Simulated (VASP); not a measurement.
**C: relaxation of the atoms with PBE**

The system is C.

```xyz
2
Lattice="-0.0131 1.7906 1.7906 1.7906 -0.0131 1.7906 1.7906 1.7906 -0.0131" Properties=species:S:1:pos:R:3 pbc="T T T"
C    -0.0002   -0.0002   -0.0002
C     0.8922    0.8922    0.8922
```

This cell differs from its parent crystal: strained cell.

* Program: VASP 6.6.1
* Task: relaxation of the atoms
* Functional: PBE
* Potentials or basis: VASP PAW PBE potentials, release 64 (C)
* Cutoff: 520 eV
* k mesh: 9 × 9 × 9
* Occupations: gaussian, width 0.02 eV
* Spin: no spin polarisation
* Dipole correction: no
* Further INCAR settings: ALGO = Normal; EDIFF = 1e-07; IBRION = 2; EDIFFG = -0.002; NSW = 60

* Energy gained by relaxing: 0.0 meV/atom
* Ionic steps: 3
* Pressure after relaxing: -7.3 GPa
* Band gap on the k mesh: 4.09 eV (least direct gap 5.41 eV)

Stress tensor (GPa, compression positive):
```
-7.25  3.94  3.94
 3.94 -7.25  3.94
 3.94  3.94 -7.25
```

Final structure:
```xyz
2
Lattice="-0.0131 1.7906 1.7906 1.7906 -0.0131 1.7906 1.7906 1.7906 -0.0131" Properties=species:S:1:pos:R:3 pbc="T T T"
C     3.5678    3.5678    3.5678
C     0.8923    0.8923    0.8923
```

Levels at points of the mesh, in eV from the valence-band top:
| k point | band 1 | band 2 | band 3 | band 4 | band 5 | band 6 | band 7 | band 8 |
| --- | --- | --- | --- | --- | --- | --- | --- | --- |
| (0.00, 0.00, 0.00) | -21.18 | -0.02 | -0.02 | 0.00 | 5.41 | 5.41 | 5.71 | 12.81 |

Wall time 17 s on 1 thread of Intel Xeon 8481C (shared host), peak memory 0.12 GiB.

Caveat: the cell differs from its parent crystal (strained cell). A k mesh can miss the band edges.
